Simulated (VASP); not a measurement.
# GaP (Imm2) in VASP: further runs

GaP is run at these levels: PBEsol; tasks: single point.

Everything below comes from runs of VASP 6.6.1. Logs are shortened: lines on timing, memory, paths and dates and some standing lists are left out, and cuts for length are marked.

## Step 1: The cell of the first run

Symmetry: Imm2, No. 44, orthorhombic system. Conventional cell: a = 3.807 Å, b = 3.868 Å, c = 5.384 Å, α = 90.00°, β = 90.00°, γ = 90.00°. Within 3.1 Å of Ga (site symmetry mm2) lie 4 P at 2.34 to 2.35 Å. P (site symmetry mm2) has 4 Ga at 2.34 to 2.35 Å within 3.1 Å.

## Step 2: Single point, PBEsol

INCAR

```
SYSTEM = GaP
PREC = Accurate
ENCUT = 500
EDIFF = 1E-6
ISMEAR = 0
SIGMA = 0.01
LREAL = .False.
LASPH = .True.
NELM = 120
ALGO = Normal
ISIF = 2
LWAVE = .False.
LCHARG = .False.
GGA = PS
NBANDS = 16
GGA_COMPAT = .False.
```

KPOINTS

```
Automatic mesh
0
Gamma
  4 4 4
  0 0 0
```

POSCAR

```
GaP
1.0
    0.0213802779      2.7136230507      2.6922427728
    2.7136230507      0.0213802779      2.6922427728
    2.7350033286      2.7350033286      0.0000000000
Ga P
1 1
Direct
    0.0011923178      0.0011923178     -0.0011923178
    0.2488076822      0.2488076822      0.2511923178
```

Potentials or basis: VASP PAW PBE potentials, release 64 (Ga_d, P).

The run is started by

```
> cat potpaw_PBE.64/Ga_d/POTCAR potpaw_PBE.64/P/POTCAR > POTCAR
> mpirun -np 1 vasp_std > vasp.out
```

OUTCAR:

```text
SYSTEM = GaP
   PREC = Accurate
   ENCUT = 500
   EDIFF = 1E-6
   ISMEAR = 0
   LREAL = .False.
   LASPH = .True.
   NELM = 120
   ISIF = 2
   GGA = PS

 ion  position               nearest neighbor table
   1  0.001  0.001  0.999-   2 2.34   2 2.34   2 2.35   2 2.35
   2  0.249  0.249  0.251-   1 2.34   1 2.34   1 2.35   1 2.35

  LATTYP: Found a body centered orthorhombic cell.
 ALAT       =     3.8074062425
 B/A-ratio  =     1.0158828751
 C/A-ratio  =     1.4142135624

  Lattice vectors:

 A1 = (   2.7136230507,   0.0213802779,  -2.6922427728)
 A2 = (  -2.7136230507,  -0.0213802779,  -2.6922427728)
 A3 = (   0.0213802779,   2.7136230507,   2.6922427728)

Analysis of symmetry for initial positions (statically):
=====================================================================
 Subroutine PRICEL returns:
 Original cell was already a primitive cell.

 Routine SETGRP: Setting up the symmetry group for a
 body centered orthorhombic supercell.

 Subroutine GETGRP returns: Found  4 space group operations
 (whereof  4 operations were pure point group operations)
 out of a pool of  8 trial point group operations.

The static configuration has the point symmetry C_2v.

Analysis of symmetry for dynamics (positions and initial velocities):
=====================================================================
 Subroutine PRICEL returns:
 Original cell was already a primitive cell.

 Routine SETGRP: Setting up the symmetry group for a
 body centered orthorhombic supercell.

 Subroutine GETGRP returns: Found  4 space group operations
 (whereof  4 operations were pure point group operations)
 out of a pool of  8 trial point group operations.

The dynamic configuration has the point symmetry C_2v.

 Subroutine INISYM returns: Found  4 space group operations
 (whereof  4 operations are pure point group operations),
 and found     1 'primitive' translations

----------------------------------------------------------------------------------------

                                     Primitive cell

  volume of cell :      39.6475

  direct lattice vectors                    reciprocal lattice vectors
     0.021380278  2.713623051  2.692242773    -0.185718764  0.185718764  0.185718764
     2.713623051  0.021380278  2.692242773     0.185718764 -0.185718764  0.185718764
     2.735003329  2.735003329  0.000000000     0.182815134  0.182815134 -0.185718764

  length of vectors
[... 74 lines left out ...]
   NELM   =    120;   NELMIN=  2; NELMDL= -5     # of ELM steps
   EDIFF  = 0.1E-05   stopping-criterion for ELM
   LREAL  =      F    real-space projection
   EDIFFG = 0.1E-04   stopping-criterion for IOM
   NSW    =      0    number of steps for IOM
   IBRION =     -1    ionic relax: 0-MD 1-quasi-New 2-CG
   NFREE  =      0    steps in history (QN), initial steepest desc. (CG)
   ISIF   =      2    stress and relaxation
   ISYM   =      2    0-nonsym 1-usesym 2-fastsym
   POTIM  = 0.5000    time-step for ionic-motion
   TEBEG  =    0.0;   TEEND  =   0.0 temperature during run
   PSTRESS=    0.0 pullay stress
   NELECT =      18.0000    total number of electrons
   NUPDOWN=      -1.0000    fix difference up-down
   EMIN   =  10.00;   EMAX   =-10.00  energy-range for DOS
   EFERMI =   0.00;   METHOD = LEGACY
   ISMEAR =     0;   SIGMA  =   0.01  broadening in eV -4-tet -1-fermi 0-gaus
   EFERMI_NEDOS =   21; number of points for ismear=-14 and -15
   IALGO  =     38    algorithm
   IMIX   =      4    mixing-type and parameters
     AMIX     =   0.40;   BMIX     =  1.00
     AMIX_MAG =   1.60;   BMIX_MAG =  1.00
  volume/ion in A,a.u.               =      19.82       133.78
  Fermi-wavevector in a.u.,A,eV,Ry     =   1.258231  2.377711 21.539984  1.583144
  Thomas-Fermi vector in A             =   2.391850
   LORBIT       =      0    0 simple, 1 ext, 2 COOP (PROOUT), +10 PAW based schemes
   GGA     = PS    functional components
   LHFCALC =     F    Hartree Fock is set to
   AEXX    =    0.0000 exact exchange contribution
   IVDW    =     0    specifies the selected vdW correction
   LEPSILON=     F    determine dielectric tensor
   LRPA    =     F    only Hartree local field effects (RPA)
 non-spin polarized calculation
 Gauss-broadening in eV      SIGMA  =   0.01
  energy-cutoff  :      500.00
  volume of cell :       39.65
 maximum number of plane-waves:      1016
   NGX = 13   NGY = 13   NGZ = 15

 number of electron      18.0000005 magnetization

 Free energy of the ion-electron system (eV)
  ---------------------------------------------------
  ext. energy  EPLUGINS =         0.00000000
  ---------------------------------------------------
  free energy    TOTEN  =        -9.76615952 eV

  energy without entropy =       -9.76615952  energy(sigma->0) =       -9.76615952

 E-fermi :   4.9345     XC(G=0): -10.0970

 val. band max:        4.8837208918   @ k =   0.0000   0.0000   0.0000
 cond. band min:       6.1722323762   @ k =   0.5000   0.5000   0.0000
 fundamental gap:      1.2885114844
 Fermi energy:         4.9344569643

 k-point     1 :       0.0000    0.0000    0.0000
  band No.  band energies     occupation
      1      -9.7957      2.00000
      2      -9.7953      2.00000
      3      -9.7932      2.00000
      4      -9.6897      2.00000
      5      -9.6886      2.00000
      6      -7.8611      2.00000
[... 319 lines left out ...]
      3      -9.7310      2.00000
      4      -9.7047      2.00000
      5      -9.6808      2.00000
      6      -4.6517      2.00000
[... 8 lines left out ...]
     15      16.6835      0.00000
     16      18.6216      0.00000

------------------------ aborting loop because EDIFF is reached ----------------------------------------

  FORCE on cell =-STRESS in cart. coord.  units (eV):
  Direction    XX          YY          ZZ          XY          YZ          ZX
  --------------------------------------------------------------------------------------
  -------------------------------------------------------------------------------------
  Total        0.3534135      0.3534135      0.4940513     -0.2592082      0.0000000     -0.0000000
  in kB       14.2816194     14.2816194     19.9648632    -10.4747326      0.0000000     -0.0000000
  external PRESSURE =      16.1760340 kB  Pullay stress =       0.0000000 kB

 VOLUME and BASIS-vectors are now :
 -----------------------------------------------------------------------------
  energy-cutoff  :      500.00
  volume of cell :       39.65
      direct lattice vectors                 reciprocal lattice vectors
     0.021380278  2.713623051  2.692242773    -0.185718764  0.185718764  0.185718764
     2.713623051  0.021380278  2.692242773     0.185718764 -0.185718764  0.185718764
     2.735003329  2.735003329  0.000000000     0.182815134  0.182815134 -0.185718764

 POSITION                                       TOTAL-FORCE (eV/Angst)
 -----------------------------------------------------------------------------------
      2.73500      2.73500      0.00642         0.000000      0.000000     -0.009139
      1.36750      1.36750      1.33970        -0.000000     -0.000000      0.009139
 -----------------------------------------------------------------------------------
    total drift:                                0.000001      0.000001     -0.000326

  FREE ENERGIE OF THE ION-ELECTRON SYSTEM (eV)
  ---------------------------------------------------
  free  energy   TOTEN  =        -9.7661595176 eV

  energy  without entropy=       -9.7661595176  energy(sigma->0) =       -9.76615952
```

OSZICAR:

```text
N       E                     dE             d eps       ncg     rms          rms(c)
DAV:   1     0.755548801993E+02    0.75555E+02   -0.87789E+03   608   0.158E+03
DAV:   2    -0.413866286938E+01   -0.79694E+02   -0.74621E+02   656   0.305E+02
DAV:   3    -0.100027942372E+02   -0.58641E+01   -0.58499E+01   760   0.645E+01
DAV:   4    -0.100891378546E+02   -0.86344E-01   -0.86328E-01   648   0.831E+00
DAV:   5    -0.100910362290E+02   -0.18984E-02   -0.18978E-02   792   0.114E+00    0.425E+00
DAV:   6    -0.981339113567E+01    0.27765E+00   -0.37713E-01   904   0.120E+01    0.273E+00
DAV:   7    -0.976849226983E+01    0.44899E-01   -0.94478E-02   824   0.237E+00    0.103E+00
DAV:   8    -0.976586555805E+01    0.26267E-02   -0.14257E-02   728   0.137E+00    0.208E-01
DAV:   9    -0.976609313954E+01   -0.22758E-03   -0.11429E-03   792   0.449E-01    0.631E-02
DAV:  10    -0.976612502515E+01   -0.31886E-04   -0.71263E-05   864   0.964E-02    0.268E-02
DAV:  11    -0.976615957655E+01   -0.34551E-04   -0.35009E-05   648   0.580E-02    0.738E-03
DAV:  12    -0.976615951765E+01    0.58902E-07   -0.12305E-06   648   0.126E-02
   1 F= -.97661595E+01 E0= -.97661595E+01  d E =-.583254E-15
```

Wall time 17 s (1 thread of Intel Xeon 8259CL, shared host); peak memory 0.15 GiB.

Results:

- Free energy: -9.7662 eV
- Pressure: 1.6 GPa
- Largest force: 0.009 eV/Å
- Band gap on the k mesh: 1.29 eV (least direct gap 1.85 eV)

Forces in eV/Å, atoms in the order of the input:
```
Ga   0.000  0.000 -0.009
P    0.000  0.000  0.009
```

Caveat: the k points lie up to 0.51 Å⁻¹ apart; the PAW data sets were made with another functional, which shifts forces and pressure a little. A k mesh can miss the band edges.

## Step 3: Single point, PBEsol

INCAR

```
PREC = Accurate
ENCUT = 500
EDIFF = 1E-6
ISMEAR = 0
SIGMA = 0.01
LREAL = F
LASPH = T
NELM = 120
ALGO = Normal
ISIF = 2
LWAVE = F
LCHARG = T
GGA = PS
LELF = T
LVHAR = T
NBANDS = 16
GGA_COMPAT = F
```

KPOINTS

```
Automatic mesh
0
Gamma
  4 4 4
```

POSCAR is that of step 2.

Potentials or basis: VASP PAW PBE potentials, release 64 (Ga_d, P).

The run is started by

```
> cat potpaw_PBE.64/Ga_d/POTCAR potpaw_PBE.64/P/POTCAR > POTCAR
> mpirun -np 1 vasp_std > vasp.out
```

Wall time 21 s (1 thread of Intel Xeon 8259CL, shared host); peak memory 0.15 GiB.

It converged, with:

```
Free energy            : -9.7662 eV
Pressure               : 1.6 GPa
Largest force          : 0.009 eV/Å
Band gap on the k mesh : 1.29 eV (least direct gap 1.85 eV)
```

Forces in eV/Å, atoms in the order of the input:
```
Ga   0.000  0.000 -0.009
P    0.000  0.000  0.009
```

Stress tensor (GPa, compression positive):
```
 1.43 -1.05  0.00
-1.05  1.43  0.00
 0.00  0.00  2.00
```

Levels at points of the mesh, in eV from the valence-band top:
```tsv
k point	band 5	band 6	band 7	band 8	band 9	band 10	band 11	band 12	band 13	band 14
(0.00, 0.00, 0.00)	-14.57	-12.74	-0.13	-0.02	0.00	1.85	3.65	3.74	3.84	8.58
(0.50, 0.00, 0.00)	-14.56	-10.54	-6.87	-1.32	-1.20	1.49	4.47	4.58	8.01	10.88
(0.50, 0.50, 0.00)	-14.55	-9.61	-6.95	-2.99	-2.79	1.29	1.63	10.59	10.67	11.27
(0.00, 0.00, 0.50)	-14.56	-10.61	-6.91	-1.18	-1.17	1.66	4.60	4.61	8.09	10.77
(0.50, 0.00, 0.50)	-14.55	-9.64	-7.00	-2.83	-2.83	1.41	1.64	10.59	10.62	11.24
```

Caveat: the k points lie up to 0.51 Å⁻¹ apart; the PAW data sets were made with another functional, which shifts forces and pressure a little.
